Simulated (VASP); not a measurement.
# Li2Pd (P6/mmm) in VASP: further runs, part 2 of 2

VASP 6.6.1. Earlier steps stand in the parts before.

## (5) Single point, LDA (zz strain of +2 %)

Input file INCAR:

```
PREC = Accurate
ENCUT = 520
EDIFF = 1E-6
ISMEAR = -1
SIGMA = 0.08
LREAL = False
LASPH = True
NELM = 100
ALGO = Normal
ISIF = 2
LWAVE = False
LCHARG = False
GGA = CA
NBANDS = 15
```

Input file KPOINTS:

```
regular mesh
0
Gamma
  11 11 15
```

Input file POSCAR:

```
Li2Pd
1.0
    4.2267001844      0.0000000000      0.0000000000
   -2.1133500922      3.6604297339      0.0000000000
    0.0000000000      0.0000000000      2.7865380000
Li Pd
2 1
Direct
    0.3333333333      0.6666666667      0.5000000000
    0.6666666667      0.3333333333      0.5000000000
    0.0000000000      0.0000000000      0.0000000000
```

Potentials or basis: VASP PAW LDA potentials, release 64 (Li_sv, Pd).

On the command line:

```bash
$ cat potpaw_LDA.64/Li_sv/POTCAR potpaw_LDA.64/Pd/POTCAR > POTCAR
$ mpirun -np 1 vasp_std > vasp.out
```

OUTCAR:

```text
PREC = Accurate
   ENCUT = 520
   EDIFF = 1E-6
   ISMEAR = -1
   LREAL = False
   LASPH = True
   NELM = 100
   ISIF = 2
   GGA = CA

 ion  position               nearest neighbor table
   1  0.333  0.667  0.500-   2 2.44   2 2.44   2 2.44   3 2.81   3 2.81   3 2.81   3 2.81   3 2.81
                             3 2.81
   2  0.667  0.333  0.500-   1 2.44   1 2.44   1 2.44   3 2.81   3 2.81   3 2.81   3 2.81   3 2.81
                             3 2.81
   3  0.000  0.000  0.000-   1 2.81   2 2.81   1 2.81   2 2.81   2 2.81   2 2.81   1 2.81   1 2.81
                             2 2.81   2 2.81   1 2.81   1 2.81

  LATTYP: Found a hexagonal cell.
 ALAT       =     4.2267001844
 C/A-ratio  =     0.6592703240

  Lattice vectors:

 A1 = (   4.2267001844,   0.0000000000,   0.0000000000)
 A2 = (  -2.1133500922,   3.6604297339,   0.0000000000)
 A3 = (   0.0000000000,   0.0000000000,   2.7865380000)

Analysis of symmetry for initial positions (statically):
=====================================================================
 Subroutine PRICEL returns:
 Original cell was already a primitive cell.

 Routine SETGRP: Setting up the symmetry group for a
 hexagonal supercell.

 Subroutine GETGRP returns: Found 24 space group operations
 (whereof 24 operations were pure point group operations)
 out of a pool of 24 trial point group operations.

The static configuration has the point symmetry D_6h.

Analysis of symmetry for dynamics (positions and initial velocities):
=====================================================================
 Subroutine PRICEL returns:
 Original cell was already a primitive cell.

 Routine SETGRP: Setting up the symmetry group for a
 hexagonal supercell.

 Subroutine GETGRP returns: Found 24 space group operations
 (whereof 24 operations were pure point group operations)
 out of a pool of 24 trial point group operations.

The dynamic configuration has the point symmetry D_6h.

 Subroutine INISYM returns: Found 24 space group operations
 (whereof 24 operations are pure point group operations),
 and found     1 'primitive' translations
[... 122 lines left out ...]
   GGA     = CA    functional components
   LHFCALC =     F    Hartree Fock is set to
   AEXX    =    0.0000 exact exchange contribution
   IVDW    =     0    specifies the selected vdW correction
   LEPSILON=     F    determine dielectric tensor
   LRPA    =     F    only Hartree local field effects (RPA)
 non-spin polarized calculation
  energy-cutoff  :      520.00
  volume of cell :       43.11
 maximum number of plane-waves:      1175
 NGX is ok and might be reduce to    32

 number of electron      15.9999998 magnetization

 Free energy of the ion-electron system (eV)
  ---------------------------------------------------
  ext. energy  EPLUGINS =         0.00000000
  ---------------------------------------------------
  free energy    TOTEN  =       -11.60525796 eV

  energy without entropy =      -11.59094946  energy(sigma->0) =      -11.59810371

 E-fermi :   4.1728     XC(G=0): -10.0073

 val. band max:        4.1461000284   @ k =   0.3636  -0.0000   0.0667
 cond. band min:       4.1884289076   @ k =   0.4545   0.0000   0.4000
 fundamental gap:      0.0423288791
 Fermi energy:         4.1728190857

 k-point     1 :       0.0000    0.0000    0.0000
  band No.  band energies     occupation
      1     -40.7153      2.00000
      2     -40.6102      2.00000
      3      -0.8277      2.00000
      4       0.7527      2.00000
      5       1.3845      2.00000
      6       1.3845      2.00000
      7       3.0720      2.00000
      8       3.0720      2.00000
      9       8.4368      0.00000
     10       8.4368      0.00000
     11       9.7274      0.00000
     12       9.7274      0.00000
     13      13.2580      0.00000
     14      14.4676      0.00000
[... 401 lines left out ...]
      2     -40.6219      2.00000
      3      -0.3368      2.00000
      4       0.9334      2.00000
      5       1.4041      2.00000
      6       1.7105      2.00000
      7       2.8963      2.00000
      8       2.9302      2.00000
      9       5.7335      0.00000
     10       6.4894      0.00000
     11      11.3041      0.00000
     12      12.3016      0.00000
     13      14.4522      0.00000
     14      14.8033      0.00000
     15      16.8401      0.00000

 [... further k-points ...]
[... 5 lines left out ...]
  --------------------------------------------------------------------------------------
  -------------------------------------------------------------------------------------
  Total       -1.1294774     -1.1294774     -2.5556337      0.0000000     -0.0000000      0.0000000
  in kB      -41.9748981    -41.9748981    -94.9753054      0.0000000     -0.0000000      0.0000000
  external PRESSURE =     -59.6417006 kB  Pullay stress =       0.0000000 kB

 VOLUME and BASIS-vectors are now :
 -----------------------------------------------------------------------------
  energy-cutoff  :      520.00
  volume of cell :       43.11
      direct lattice vectors                 reciprocal lattice vectors
     4.226700184  0.000000000  0.000000000     0.236591184  0.136595984  0.000000000
    -2.113350092  3.660429734  0.000000000     0.000000000  0.273191967  0.000000000
     0.000000000  0.000000000  2.786538000     0.000000000  0.000000000  0.358868244

 POSITION                                       TOTAL-FORCE (eV/Angst)
 -----------------------------------------------------------------------------------
     -0.00000      2.44029      1.39327         0.000000      0.000000      0.000000
      2.11335      1.22014      1.39327        -0.000000     -0.000000      0.000000
      0.00000      0.00000      0.00000         0.000000     -0.000000      0.000000
 -----------------------------------------------------------------------------------
    total drift:                                0.000000     -0.000000      0.000000

  FREE ENERGIE OF THE ION-ELECTRON SYSTEM (eV)
  ---------------------------------------------------
  free  energy   TOTEN  =       -11.6052579554 eV

  energy  without entropy=      -11.5909494575  energy(sigma->0) =      -11.59810371
```

stdout:

```text
POSCAR found type information on POSCAR LiPd
 POSCAR found :  2 types and       3 ions
 scaLAPACK will be used
 LDA part: xc-table for (Slater(with rela. corr.)+CA(PZ))
 , standard interpolation
 POSCAR, INCAR and KPOINTS ok, starting setup
 FFT: planning ... GRIDC
 FFT: planning ... GRID_SOFT
 FFT: planning ... GRID
 WAVECAR not read
 entering main loop
```

It took 82 s on 1 thread of Oxide Virtual Turin-like, shared host; peak memory 0.17 GiB.

Results:

```
Free energy            : -11.6053 eV
Band gap on the k mesh : zero (bands 8 and 9 overlap by 2.25 eV)
```

Caveat: the cell differs from its parent crystal (zz strain of +2 %); the cutoff is under 1.25 times the usual one of these potentials, so pressure, stress and relaxed cells hold a basis-set (Pulay) error.

## (6) Overview

| cell | gap on the mesh (eV) |
| --- | --- |
| a = 4.227, b = 4.227, c = 2.705 Å, angles 90.0, 90.0, 120.0°, 3 atoms | none |
| a = 4.227, b = 4.227, c = 2.759 Å, angles 90.0, 90.0, 120.0°, 3 atoms | none |
| a = 4.255, b = 4.255, c = 2.750 Å, angles 90.0, 90.0, 120.0°, 3 atoms | none |
| a = 4.227, b = 4.227, c = 2.787 Å, angles 90.0, 90.0, 120.0°, 3 atoms | none |

Alike in all rows: task single point; level LDA; potentials or basis VASP PAW LDA potentials, release 64 (Li_sv, Pd); no spin polarisation; k mesh 11 × 11 × 15; cutoff (eV) 520; smearing fermi-dirac 0.08 eV.

Caveats: the cutoff is under 1.25 times the usual one of these potentials, so pressure, stress and relaxed cells hold a basis-set (Pulay) error.

Total energies depend on the potentials used, so only differences within one code and one set of settings carry meaning.

The gap in the log of VASP goes by the Fermi energy; the results here count the filled bands.